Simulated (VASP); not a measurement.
# ZnSe (Imm2) in VASP: single point with r2SCAN

Aim: the single point of ZnSe with r2SCAN.

Everything below comes from runs of VASP 6.6.1. Logs are shortened: lines on timing, memory, paths and dates and some standing lists are left out, and cuts for length are marked.

## 1. The cell of the first run

The typed cell holds 4 atoms: a = 4.058 Å, b = 5.739 Å, c = 4.051 Å, α = 90.00°, β = 90.00°, γ = 90.00°.

## 2. Single point, r2SCAN

Contents of POSCAR:

```
ZnSe
1.0
    4.0580863753      0.0000000000      0.0000000000
    0.0000000000      5.7390007892      0.0000000000
    0.0000000000      0.0000000000      4.0507657302
Zn Se
2 2
Direct
    0.0000000000     -0.0001422802      0.0000000000
    0.5000000000      0.4998577198      0.5000000000
    0.0000000000      0.2501422802      0.5000000000
    0.5000000000      0.7501422802      0.0000000000
```

Contents of INCAR.step1:

```
SYSTEM = ZnSe
PREC     = Accurate       ! precision mode
ENCUT    = 550            ! plane-wave cutoff, eV
ISMEAR   = 0              ! smearing method
SIGMA    = 0.02           ! smearing width, eV
LREAL    = .False.        ! projectors in reciprocal space
LASPH    = .True.         ! aspherical terms in the spheres
NELM     = 120            ! most SCF steps
NBANDS   = 26             ! bands
GGA      = PE             ! functional
ALGO     = Normal         ! electronic algorithm
EDIFF    = 1E-5           ! SCF threshold, eV
LWAVE    = .True.         ! write WAVECAR
LCHARG   = .False.        ! write CHGCAR
GGA_COMPAT= .False.
```

Contents of INCAR.step2:

```
SYSTEM = ZnSe
PREC     = Accurate       ! precision mode
ENCUT    = 550            ! plane-wave cutoff, eV
EDIFF    = 1E-6           ! SCF threshold, eV
ISMEAR   = 0              ! smearing method
SIGMA    = 0.02           ! smearing width, eV
LREAL    = .False.        ! projectors in reciprocal space
LASPH    = .True.         ! aspherical terms in the spheres
NELM     = 120            ! most SCF steps
ALGO     = Normal         ! electronic algorithm
ISIF     = 2              ! what is computed and relaxed
LWAVE    = .False.        ! write WAVECAR
LCHARG   = .False.        ! write CHGCAR
METAGGA  = R2SCAN         ! meta-GGA
LMIXTAU  = .True.       
NBANDS   = 26             ! bands
ISTART   = 1            
GGA_COMPAT= .False.
```

Contents of KPOINTS:

```
Automatic mesh
0
Gamma
  8 6 8
  0 0 0
```

Potentials or basis: VASP PAW PBE potentials, release 64 (Zn, Se).

Command:

```bash
> cat potpaw_PBE.64/Zn/POTCAR potpaw_PBE.64/Se/POTCAR > POTCAR
> cp INCAR.step1 INCAR
> mpirun -np 1 vasp_std > vasp.out
> cp INCAR.step2 INCAR
> mpirun -np 1 vasp_std > vasp.out
```

OUTCAR:

```text
SYSTEM = ZnSe
   PREC = Accurate
   ENCUT = 550
   EDIFF = 1E-6
   ISMEAR = 0
   LREAL = .False.
   LASPH = .True.
   NELM = 120
   ISIF = 2
   METAGGA = R2SCAN
   ISTART = 1

 ion  position               nearest neighbor table
   1  0.000  1.000  0.000-   3 2.48   3 2.48   4 2.48   4 2.48
   2  0.500  0.500  0.500-   4 2.48   4 2.48   3 2.48   3 2.48
   3  0.000  0.250  0.500-   1 2.48   1 2.48   2 2.48   2 2.48
   4  0.500  0.750  0.000-   2 2.48   2 2.48   1 2.48   1 2.48

  LATTYP: Found a simple orthorhombic cell.
 ALAT       =     4.0507657302
 B/A-ratio  =     1.0018072250
 C/A-ratio  =     1.4167693645

  Lattice vectors:

 A1 = (   0.0000000000,   0.0000000000,   4.0507657302)
 A2 = (   4.0580863753,   0.0000000000,   0.0000000000)
 A3 = (   0.0000000000,   5.7390007892,   0.0000000000)

Analysis of symmetry for initial positions (statically):
=====================================================================
 Subroutine PRICEL returns following result:

  LATTYP: Found a body centered orthorhombic cell.
 ALAT       =     4.0507657302
 B/A-ratio  =     1.0018072250
 C/A-ratio  =     1.4167693645

  Lattice vectors:

 A1 = (  -2.0290431877,  -2.8695003946,  -2.0253828651)
 A2 = (   2.0290431877,  -2.8695003946,   2.0253828651)
 A3 = (  -2.0290431877,   2.8695003946,   2.0253828651)

   2 primitive cells build up your supercell.

 Routine SETGRP: Setting up the symmetry group for a
 simple orthorhombic supercell.

 Subroutine GETGRP returns: Found  4 space group operations
 (whereof  4 operations were pure point group operations)
 out of a pool of  8 trial point group operations.

The static configuration has the point symmetry C_2v.

Analysis of symmetry for dynamics (positions and initial velocities):
=====================================================================
 Subroutine PRICEL returns following result:

  LATTYP: Found a body centered orthorhombic cell.
 ALAT       =     4.0507657302
 B/A-ratio  =     1.0018072250
 C/A-ratio  =     1.4167693645

  Lattice vectors:

 A1 = (  -2.0290431877,  -2.8695003946,  -2.0253828651)
 A2 = (   2.0290431877,  -2.8695003946,   2.0253828651)
 A3 = (  -2.0290431877,   2.8695003946,   2.0253828651)

   2 primitive cells build up your supercell.

 Routine SETGRP: Setting up the symmetry group for a
 simple orthorhombic supercell.

 Subroutine GETGRP returns: Found  4 space group operations
 (whereof  4 operations were pure point group operations)
 out of a pool of  8 trial point group operations.

The dynamic configuration has the point symmetry C_2v.

 Subroutine INISYM returns: Found  4 space group operations
 (whereof  4 operations are pure point group operations),
 and found     2 'primitive' translations

----------------------------------------------------------------------------------------

                                     Primitive cell

  volume of cell :      47.1699

  direct lattice vectors                    reciprocal lattice vectors
    -2.029043188 -2.869500395 -2.025382865    -0.246421566 -0.174246360  0.000000000
     2.029043188 -2.869500395  2.025382865    -0.000000000 -0.174246360  0.246866905
    -2.029043188  2.869500395  2.025382865    -0.246421566  0.000000000  0.246866905

  length of vectors
     4.056257453  4.056257453  4.056257453     0.301803549  0.302167277  0.348807765

  position of ions in fractional coordinates (direct lattice)
     0.000142280  0.000142280  0.000000000
     0.749857720  0.249857720  0.500000000

  ion indices of the primitive-cell ions
   primitive index   ion index
                 1           1
                 2           4

----------------------------------------------------------------------------------------

 KPOINTS: Automatic mesh

Automatic generation of k-mesh.
 Grid dimensions read from file:
 generate k-points for:    8    6    8

 Generating k-lattice:

  Cartesian coordinates                     Fractional coordinates (reciprocal lattice)
     0.030802696  0.000000000  0.000000000     0.125000000  0.000000000  0.000000000
     0.000000000  0.029041060  0.000000000     0.000000000  0.166666667  0.000000000
     0.000000000  0.000000000  0.030858363     0.000000000  0.000000000  0.125000000

  Length of vectors
     0.030802696  0.029041060  0.030858363

  Shift w.r.t. Gamma in fractional coordinates (k-lattice)
     0.000000000  0.000000000  0.000000000

 Subroutine IBZKPT returns following result:
 ===========================================

 Found    100 irreducible k-points:

 Following reciprocal coordinates:
            Coordinates               Weight
  0.000000  0.000000  0.000000      1.000000
  0.125000  0.000000  0.000000      2.000000
  0.250000  0.000000  0.000000      2.000000
  0.375000  0.000000  0.000000      2.000000
  0.500000  0.000000  0.000000      1.000000
  0.000000  0.166667  0.000000      2.000000
[... 16 lines left out ...]
  0.250000  0.000000  0.125000      4.000000
  0.375000  0.000000  0.125000      4.000000
 [... further k-points ...]
   k-points           NKPTS =    100   k-points in BZ     NKDIM =    100   number of bands    NBANDS=     26
   number of dos      NEDOS =    301   number of ions     NIONS =      4
   total plane-waves  NPLWV =  49152
   dimension x,y,z NGX =    32 NGY =   48 NGZ =   32
   dimension x,y,z NGXF=    64 NGYF=   96 NGZF=   64
   ions per type =               2   2
   NGX,Y,Z   is equivalent  to a cutoff of  13.11, 13.90, 13.13 a.u.
   NGXF,Y,Z  is equivalent  to a cutoff of  26.22, 27.81, 26.27 a.u.
 SYSTEM =  ZnSe
   PREC   = accura    normal or accurate (medium, high low for compatibility)
   ISTART =      1    job   : 0-new  1-cont  2-samecut
   ICHARG =      0    charge: 1-file 2-atom 10-const
   ISPIN  =      1    spin polarized calculation?
   LNONCOLLINEAR =      F non collinear calculations
   LSORBIT =      F    spin-orbit coupling
   LASPH  =      T    aspherical Exc in radial PAW
   ENCUT  =  550.0 eV  40.42 Ry    6.36 a.u.   7.76 10.97  7.75*2*pi/ulx,y,z
   NELM   =    120;   NELMIN=  2; NELMDL=  0     # of ELM steps
   EDIFF  = 0.1E-05   stopping-criterion for ELM
   LREAL  =      F    real-space projection
   EDIFFG = 0.1E-04   stopping-criterion for IOM
   NSW    =      0    number of steps for IOM
   IBRION =     -1    ionic relax: 0-MD 1-quasi-New 2-CG
   NFREE  =      0    steps in history (QN), initial steepest desc. (CG)
   ISIF   =      2    stress and relaxation
   ISYM   =      2    0-nonsym 1-usesym 2-fastsym
   POTIM  = 0.5000    time-step for ionic-motion
   TEBEG  =    0.0;   TEEND  =   0.0 temperature during run
   PSTRESS=    0.0 pullay stress
   NELECT =      36.0000    total number of electrons
   NUPDOWN=      -1.0000    fix difference up-down
   EMIN   =  10.00;   EMAX   =-10.00  energy-range for DOS
   EFERMI =   0.00;   METHOD = LEGACY
   ISMEAR =     0;   SIGMA  =   0.02  broadening in eV -4-tet -1-fermi 0-gaus
   EFERMI_NEDOS =   21; number of points for ismear=-14 and -15
   IALGO  =     38    algorithm
   IMIX   =      4    mixing-type and parameters
     AMIX     =   0.40;   BMIX     =  1.00
     AMIX_MAG =   1.60;   BMIX_MAG =  1.00
  volume/ion in A,a.u.               =      23.58       159.16
  Fermi-wavevector in a.u.,A,eV,Ry     =   1.187438  2.243932 19.184321  1.410008
  Thomas-Fermi vector in A             =   2.323589
   LORBIT       =      0    0 simple, 1 ext, 2 COOP (PROOUT), +10 PAW based schemes
   METAGGA = R2SCAN    functional components
   LHFCALC =     F    Hartree Fock is set to
   AEXX    =    0.0000 exact exchange contribution
   IVDW    =     0    specifies the selected vdW correction
   LEPSILON=     F    determine dielectric tensor
   LRPA    =     F    only Hartree local field effects (RPA)
 non-spin polarized calculation
 Gauss-broadening in eV      SIGMA  =   0.02
  energy-cutoff  :      550.00
  volume of cell :       94.34
 maximum number of plane-waves:      2790
 NGX is ok and might be reduce to    32

 number of electron      36.0000001 magnetization

 Free energy of the ion-electron system (eV)
  ---------------------------------------------------
  ext. energy  EPLUGINS =         0.00000000
  ---------------------------------------------------
  free energy    TOTEN  =       -49.79612947 eV

  energy without entropy =      -49.79612947  energy(sigma->0) =      -49.79612947

 E-fermi :   1.1022     XC(G=0):  -9.7467

 val. band max:        1.0024276664   @ k =   0.0000   0.0000   0.0000
 cond. band min:       2.7098121703   @ k =   0.0000   0.0000   0.0000
 fundamental gap:      1.7073845040
 Fermi energy:         1.1022480694

 k-point     1 :       0.0000    0.0000    0.0000
  band No.  band energies     occupation
      1     -12.4861      2.00000
      2     -11.4773      2.00000
      3      -5.5768      2.00000
      4      -5.5764      2.00000
      5      -5.5755      2.00000
      6      -5.4994      2.00000
[... 18 lines left out ...]
     25      11.4258      0.00000
     26      12.2167      0.00000

 k-point     2 :       0.1250    0.0000    0.0000
  band No.  band energies     occupation
      1     -12.4207      2.00000
      2     -11.4777      2.00000
      3      -5.5719      2.00000
      4      -5.5675      2.00000
      5      -5.5614      2.00000
      6      -5.4839      2.00000
[... 18 lines left out ...]
     25      11.4465      0.00000
     26      12.0396      0.00000

 k-point     3 :       0.2500    0.0000    0.0000
  band No.  band energies     occupation
      1     -12.2406      2.00000
      2     -11.4971      2.00000
      3      -5.5453      2.00000
      4      -5.5427      2.00000
      5      -5.5261      2.00000
      6      -5.4675      2.00000
[... 572 lines left out ...]
 k-point    23 :       0.2500    0.0000    0.1250
  band No.  band energies     occupation
      1     -12.1814      2.00000
      2     -11.4861      2.00000
      3      -5.5653      2.00000
      4      -5.5119      2.00000
      5      -5.5087      2.00000
      6      -5.4559      2.00000
[... 18 lines left out ...]
     25       9.3463      0.00000
     26       9.9202      0.00000

 k-point    24 :       0.3750    0.0000    0.1250
  band No.  band energies     occupation
      1     -11.9431      2.00000
      2     -11.5546      2.00000
      3      -5.5199      2.00000
      4      -5.4741      2.00000
      5      -5.4545      2.00000
      6      -5.4420      2.00000
[... 18 lines left out ...]
     25       9.2741      0.00000
     26      10.6460      0.00000

 [... further k-points ...]

------------------------ aborting loop because EDIFF is reached ----------------------------------------

  FORCE on cell =-STRESS in cart. coord.  units (eV):
  Direction    XX          YY          ZZ          XY          YZ          ZX
  --------------------------------------------------------------------------------------
  -------------------------------------------------------------------------------------
  Total       -1.2944039     -1.2931834     -1.2089279      0.0000000      0.0000000      0.0000000
  in kB      -21.9829367    -21.9622075    -20.5312917      0.0000000      0.0000000      0.0000000
  external PRESSURE =     -21.4921453 kB  Pullay stress =       0.0000000 kB

 VOLUME and BASIS-vectors are now :
 -----------------------------------------------------------------------------
  energy-cutoff  :      550.00
  volume of cell :       94.34
      direct lattice vectors                 reciprocal lattice vectors
     4.058086375  0.000000000  0.000000000     0.246421566  0.000000000  0.000000000
     0.000000000  5.739000789  0.000000000     0.000000000  0.174246360  0.000000000
     0.000000000  0.000000000  4.050765730     0.000000000  0.000000000  0.246866905

 POSITION                                       TOTAL-FORCE (eV/Angst)
 -----------------------------------------------------------------------------------
      0.00000      5.73818      0.00000        -0.000000      0.000503     -0.000000
      2.02904      2.86868      2.02538         0.000000      0.000503     -0.000000
      0.00000      1.43557      2.02538        -0.000000     -0.000503      0.000000
      2.02904      4.30507      0.00000        -0.000000     -0.000503      0.000000
 -----------------------------------------------------------------------------------
    total drift:                                0.000000     -0.000284     -0.000001

  FREE ENERGIE OF THE ION-ELECTRON SYSTEM (eV)
  ---------------------------------------------------
  free  energy   TOTEN  =       -49.7961294692 eV

  energy  without entropy=      -49.7961294692  energy(sigma->0) =      -49.79612947
```

It took 13 min on 1 thread of Oxide Virtual Turin-like, shared host; peak memory 0.35 GiB.

Results:

```yaml
Free_energy: -49.7961 eV
Pressure: -2.1 GPa
Band_gap_on_the_k_mesh: 1.71 eV
```

Stress tensor (GPa, compression positive):
```
-2.20  0.00  0.00
 0.00 -2.20  0.00
 0.00  0.00 -2.05
```

Caveat: the PAW data sets were made with another functional, which shifts forces and pressure a little.
